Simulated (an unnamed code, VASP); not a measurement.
## Two plane-wave programs on NaCaI3

File INCAR:

```
SYSTEM = NaCaI3
ALGO = Normal
EDIFF = 1E-6
ENCUT = 520
GGA = PE
ISIF = 2
ISMEAR = 0
LASPH = .TRUE.
LCHARG = .FALSE.
LREAL = .FALSE.
LWAVE = .FALSE.
NBANDS = 27
NELM = 80
PREC = Accurate
SIGMA = 0.01
```

Contents of KPOINTS:

```
k-points
0
G
  4 4 4
  0 0 0
```

The input POSCAR:

```
NaCaI3
1.0
    6.1258977403      0.0000000000      0.0000000000
    0.0000000000      6.1258977403      0.0000000000
    0.0000000000      0.0000000000      6.1258977403
Na Ca I
1 1 3
Direct
    0.0000000000      0.0000000000      0.0000000000
    0.5000000000      0.5000000000      0.5000000000
    0.5000000000      0.5000000000      0.0000000000
    0.5000000000      0.0000000000      0.5000000000
    0.0000000000      0.5000000000      0.5000000000
```

Input for the unnamed code:

```yaml
crystal:
  lattice:
    - [6.1258977403, 0.0, 0.0]
    - [0.0, 6.1258977403, 0.0]
    - [0.0, 0.0, 6.1258977403]
  atoms:
    - { symbol: Na, position: [0.0, 0.0, 0.0] }
    - { symbol: Ca, position: [0.5, 0.5, 0.5] }
    - { symbol: I, position: [0.5, 0.5, 0.0] }
    - { symbol: I, position: [0.5, 0.0, 0.5] }
    - { symbol: I, position: [0.0, 0.5, 0.5] }
kpoints:
  mp_grid: { grid: [4, 4, 4] }
  band_path:
    path: [[0.0, 0.0, 0.0], [0.0, 0.5, 0.0], [0.5, 0.5, 0.0], [0.5, 0.5, 0.5]]
    npoints: 1
hamiltonian:
  xc: pbe
scf:
  occupations: { method: fixed }
  n_extra_bands: 5
output:
  forces: true
  stress: true
  eigenvalues: true
```

Alike in both runs: task single point; functional PBE; k mesh 4 × 4 × 4; no spin polarisation.

```csv
,VASP,unnamed code
version,VASP 6.6.1,unnamed code
potentials or method,"VASP PAW PBE potentials, release 64 (Na_pv, Ca_sv, I)","plane waves, PAW"
plane-wave cutoff (eV),520,420
occupations,"gaussian, width 0.01 eV",fixed
valence electrons in the cell,38,70
```

|  | VASP | unnamed code | unnamed code less VASP |
| --- | --- | --- | --- |
| gap on the k mesh at the Fermi level (eV) | 2.40 | 2.40 | +0.002 |
| pressure (GPa) | 0.2 | 0.2 | -0.04 |

VASP's potentials hold 38 valence electrons a cell and the unnamed code's 70, so a difference there can come from the potentials and not from the codes.

Spin-orbit coupling is off throughout.

Run times:

|  | unnamed code | VASP |
| --- | --- | --- |
| wall time | 3.2 s | not given |
| run on | 2 threads | 1 core |
| processor | Arm Neoverse V2 | Intel Xeon 6975P-C (Granite Rapids) |
| launch command | `dft run input.yaml --threads 2 --pin off --max-ram 3686MiB --backend cpu --events-out ev --progress --plain --runs-dir out` | `mpirun -np 1 vasp_std > vasp.out` |

Each time is that of a single run on a host shared with other jobs, which can slow it. A time includes anything else that the run computed. The unnamed code was a development build. These times show the scale of the cost.
